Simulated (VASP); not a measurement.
Crystal: In2SbAs.

```
As In Sb
1.0
     4.48242    0.00000    0.00000
     0.00000    4.48242    0.00000
     0.00000    0.00000    6.33312
As In Sb
1 2 1
Direct
  0.00000 0.00000 0.00000
  0.00000 0.50000 0.76687
  0.50000 0.00000 0.23313
  0.50000 0.50000 0.50000
```

Base run:

* Program: VASP 6.6.1
* Functional: r2SCAN
* Potentials or basis: VASP PAW PBE potentials, release 64 (As, In_d, Sb)
* Cutoff: 520 eV
* k mesh: 6 × 6 × 4
* Occupations: fermi-dirac, width 0.02 eV
* Spin: no spin polarisation

Its results: band gap on the k mesh zero (filled and empty bands touch); pressure 0.0 GPa.

Q: The run is repeated on the same cell with these changes: functional from r2SCAN to PBE; further incar settings from ALGO = Normal; EDIFF = 1e-07; NBANDS = 26 to ALGO = Normal; EDIFF = 1e-06; NBANDS = 26. What comes out?

A: Band gap on the k mesh zero (filled and empty bands touch); pressure 1.7 GPa.

Caveats: semilocal functionals underestimate gaps, so a narrow gap can read as zero; spin-orbit coupling is left out, which moves the levels of the heavy elements; the PAW data sets were made with another functional, which shifts forces and pressure a little (at least some runs).

Wall-clock times with 4 atoms in the input: PBE single point, 2.9 min; r2SCAN single point, 12 min. They ran on one MPI rank of Intel Xeon 8259CL. Launch command: `mpirun -np 1 vasp_std > vasp.out`. Each time covers all that its run computed. The hosts were shared with other jobs.
